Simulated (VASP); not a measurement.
Here is a VASP 6.6.1 calculation.

Contents of INCAR:

```
PREC = Accurate ; ENCUT = 520
EDIFF = 1E-8 ; ISMEAR = -1
SIGMA = 0.05 ; LREAL = F
LASPH = T ; NELM = 80
ALGO = Normal ; ISIF = 2
LWAVE = F ; LCHARG = F
GGA = PE ; LEFG = T
NBANDS = 18
```

Contents of KPOINTS:

```
Automatic mesh
0
Gamma
  11 11 11
```

File POSCAR:

```
Ag
1.0
    0.0000000000      3.0663487248      3.0663487248
    3.0663487248      0.0000000000      3.0663487248
    3.0663487248      3.0663487248      0.0000000000
Ag
2
Direct
    0.0000000000      0.0000000000      0.0000000000
    0.2500000000      0.2500000000      0.2500000000
```

Potentials or basis: VASP PAW PBE potentials, release 64 (Ag).

The run is started by

```bash
$ cat potpaw_PBE.64/Ag/POTCAR > POTCAR
$ mpirun -np 1 vasp_std > vasp.out
```

Q: What does it give for the band gap on the k mesh?

A: Zero (bands 11 and 12 overlap by 0.64 eV).

Q: What does it give for the pressure?

A: 1.3 GPa.

Time and hardware: the VASP run behind this (2 atoms in its input) took 44 s of wall time on one MPI rank of Intel Xeon 8259CL. The host was shared with other jobs.
